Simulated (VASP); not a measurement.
# IrO2 (P4_2/mnm) in VASP: settings compared, part 2 of 2

VASP 6.6.1. The steps go on from the part before.

## 5. Single point, revPBE

This run uses another cell than the first one, of 11.25 Å³/atom.

Input file INCAR:

```
ALGO = Normal
EDIFF = 1E-6
ENCUT = 600
GGA = RE
GGA_COMPAT = False
ISIF = 2
ISMEAR = 0
LASPH = True
LCHARG = True
LELF = True
LREAL = False
LVHAR = True
LWAVE = False
NBANDS = 30
NELM = 120
PREC = Accurate
SIGMA = 0.1
```

Input file KPOINTS:

```
k-points
0
Gamma
  8 8 12
```

Input file POSCAR:

```
IrO2
1.0
    4.5954375586      0.0000000000      0.0000000000
    0.0000000000      4.5954375586      0.0000000000
    0.0000000000      0.0000000000      3.1953221717
Ir O
2 4
Direct
    0.0000000000      0.0000000000      0.0000000000
    0.5000000000      0.5000000000      0.5000000000
    0.3082210375      0.3082210375      0.0000000000
    0.1917789625      0.8082210375      0.5000000000
    0.6917789625      0.6917789625      0.0000000000
    0.8082210375      0.1917789625      0.5000000000
```

Launch:

```console
$ cat potpaw_PBE.64/Ir/POTCAR potpaw_PBE.64/O/POTCAR > POTCAR
$ mpirun -np 1 vasp_std > vasp.out
```

Wall time 4.8 min (1 thread of Oxide Virtual Turin-like, shared host); peak memory 0.31 GiB.

It converged, with:

```
Free energy            : -39.7489 eV
Pressure               : -2.8 GPa
Largest force          : 0.052 eV/Å
Band gap on the k mesh : zero (bands 21 and 22 overlap by 1.22 eV)
```

Forces in eV/Å, atoms in the order of the input:
```
Ir   0.000  0.000  0.000
Ir   0.000  0.000  0.000
O   -0.036 -0.036  0.000
O    0.036 -0.036  0.000
O    0.036  0.036  0.000
O   -0.036  0.036  0.000
```

Stress tensor (GPa, compression positive):
```
-3.33  0.00  0.00
 0.00 -3.33  0.00
 0.00  0.00 -1.72
```

Levels at points of the mesh, in eV from the Fermi level:
```tsv
k point	band 18	band 19	band 20	band 21	band 22	band 23	band 24	band 25
(0.00, 0.00, 0.00)	-2.27	-2.27	-2.10	-2.04	0.52	1.12	3.91	3.91
(0.50, 0.00, 0.00)	-1.58	-1.24	-1.24	-0.27	-0.27	3.29	3.29	3.40
(0.50, 0.50, 0.00)	-2.38	-2.23	-2.23	0.19	0.19	2.17	2.17	3.90
(0.00, 0.00, 0.50)	-1.73	-0.70	-0.70	0.23	0.23	2.16	2.16	2.49
(0.50, 0.00, 0.50)	-2.59	-1.65	-1.65	0.47	0.47	0.95	0.95	4.27
(0.50, 0.50, 0.50)	-1.66	-1.14	-1.14	-0.43	-0.43	2.12	2.12	2.95
```

Caveat: the PAW data sets were made with another functional, which shifts forces and pressure a little; spin-orbit coupling is left out, which moves the levels of the heavy elements.

## 6. Single point, r2SCAN, collinear spin

This run uses another cell than the first one, of 10.68 Å³/atom.

Input file POSCAR:

```
IrO2
1.0
    4.5051000000      0.0000000000      0.0000000000
    0.0000000000      4.5051000000      0.0000000000
    0.0000000000      0.0000000000      3.1586000000
Ir O
2 4
Direct
    0.0000000000      0.0000000000      0.0000000000
    0.5000000000      0.5000000000      0.5000000000
    0.3077000000      0.3077000000      0.0000000000
    0.1923000000      0.8077000000      0.5000000000
    0.6923000000      0.6923000000      0.0000000000
    0.8077000000      0.1923000000      0.5000000000
```

Input file INCAR.step1:

```
  ALGO = Normal
  EDIFF = 1E-5
  ENCUT = 660
  GGA = PE
  GGA_COMPAT = F
  ISMEAR = 0
  ISPIN = 2
  LASPH = T
  LCHARG = F
  LMAXMIX = 4
  LREAL = F
  LWAVE = T
  MAGMOM = 1 1 0 0 0 0
  NBANDS = 34
  NELM = 200
  PREC = Accurate
  SIGMA = 0.1
```

Input file INCAR.step2:

```
  ALGO = Normal
  EDIFF = 1E-6
  ENCUT = 660
  GGA_COMPAT = F
  ISIF = 2
  ISMEAR = 0
  ISPIN = 2
  ISTART = 1
  LASPH = T
  LCHARG = F
  LMAXMIX = 4
  LMIXTAU = T
  LORBIT = 11
  LREAL = F
  LWAVE = F
  MAGMOM = 1 1 0 0 0 0
  METAGGA = R2SCAN
  NBANDS = 34
  NELM = 200
  PREC = Accurate
  SIGMA = 0.1
```

Input file KPOINTS:

```
k-points
0
Gamma
  4 4 6
```

Potentials or basis: VASP PAW PBE potentials, release 64 (Ir, O).

Launch:

```console
$ cat potpaw_PBE.64/Ir/POTCAR potpaw_PBE.64/O/POTCAR > POTCAR
$ cp INCAR.step1 INCAR
$ mpirun -np 1 vasp_std > vasp.out
$ cp INCAR.step2 INCAR
$ mpirun -np 1 vasp_std > vasp.out
```

Wall time 11 min (1 thread of Oxide Virtual Turin-like, shared host); peak memory 0.29 GiB.

It converged, with:

| Property | Result |
| --- | --- |
| Free energy | -134.1315 eV |
| Pressure | 2.1 GPa |
| Largest force | 0.125 eV/Å |
| Band gap on the k mesh | zero (filled and empty bands overlap) |
| Net moment | 0.00 μB per cell |
| Valence electrons inside the program's atomic spheres | Ir 8.28; O 5.04 |

Forces on the atoms (eV/Å):
```
Ir   0.000  0.000  0.000
Ir   0.000  0.000  0.000
O    0.088  0.088  0.000
O   -0.088  0.088  0.000
O   -0.088 -0.088  0.000
O    0.088 -0.088  0.000
```

Stress tensor (GPa, compression positive):
```
1.42 0.00 0.00
0.00 1.42 0.00
0.00 0.00 3.51
```

Levels at points of the mesh, in eV from the Fermi level:
Spin up:
```
           k point  band 17  band 18  band 19  band 20  band 21  band 22  band 23  band 24  band 25  band 26
(0.00, 0.00, 0.00)    -2.44    -2.44    -2.39    -2.37    -2.25     1.04     1.30     4.54     4.54     4.79
(0.50, 0.00, 0.00)    -1.68    -1.68    -1.28    -1.28    -0.26    -0.26     3.96     3.96     3.98     3.98
(0.50, 0.50, 0.00)    -2.56    -2.56    -2.40    -2.40     0.24     0.24     2.85     2.85     4.53     4.53
(0.00, 0.00, 0.50)    -1.97    -1.97    -0.68    -0.68     0.27     0.27     2.68     2.68     3.14     3.14
(0.50, 0.00, 0.50)    -2.77    -2.77    -1.88    -1.88     0.57     0.57     1.47     1.47     5.00     5.00
(0.50, 0.50, 0.50)    -1.89    -1.89    -1.20    -1.20    -0.50    -0.50     2.63     2.63     3.63     3.63
```
Spin down:
```tsv
k point	band 18	band 19	band 20	band 21	band 22	band 23	band 24	band 25
(0.00, 0.00, 0.00)	-2.44	-2.39	-2.37	-2.25	1.04	1.30	4.54	4.54
(0.50, 0.00, 0.00)	-1.68	-1.28	-1.28	-0.26	-0.26	3.96	3.96	3.98
(0.50, 0.50, 0.00)	-2.56	-2.40	-2.40	0.24	0.24	2.85	2.85	4.53
(0.00, 0.00, 0.50)	-1.97	-0.68	-0.68	0.27	0.27	2.68	2.68	3.14
(0.50, 0.00, 0.50)	-2.77	-1.88	-1.88	0.57	0.57	1.47	1.47	5.00
(0.50, 0.50, 0.50)	-1.89	-1.20	-1.20	-0.50	-0.50	2.63	2.63	3.63
```

Caveat: the PAW data sets were made with another functional, which shifts forces and pressure a little; spin-orbit coupling is left out, which moves the levels of the heavy elements.

## 7. The runs side by side

| task | level | spin | cell | k mesh | cutoff (eV) | gap on the mesh (eV) | pressure (GPa) | largest force (eV/Å) |
| --- | --- | --- | --- | --- | --- | --- | --- | --- |
| relaxation of shape and atoms at fixed volume | r2SCAN | off | relaxed from a = 4.442, b = 4.442, c = 3.130 Å, 6 atoms, atomic positions A | 8 × 8 × 12 | 660 | none | 13.9 | - |
| relaxation of shape and atoms at fixed volume | r2SCAN | off | relaxed from a = 4.385, b = 4.385, c = 3.112 Å, 6 atoms, atomic positions B | 8 × 8 × 12 | 660 | none | 25.7 | - |
| relaxation of shape and atoms at fixed volume | r2SCAN | off | relaxed from a = 4.532, b = 4.532, c = 3.193 Å, 6 atoms, atomic positions A | 8 × 8 × 12 | 660 | none | -4.7 | - |
| single point | revPBE | off | a = 4.595, b = 4.595, c = 3.195 Å, 6 atoms, atomic positions C | 8 × 8 × 12 | 600 | none | -2.8 | 0.05 |
| single point | r2SCAN | collinear | a = 4.505, b = 4.505, c = 3.159 Å, 6 atoms, atomic positions D | 4 × 4 × 6 | 660 | none | 2.1 | 0.12 |

Alike in all rows: potentials or basis VASP PAW PBE potentials, release 64 (Ir, O); smearing gaussian 0.1 eV.

Caveats: the PAW data sets were made with another functional, which shifts forces and pressure a little; spin-orbit coupling is left out, which moves the levels of the heavy elements.

Absolute energies hang on the potentials; compare differences alone.
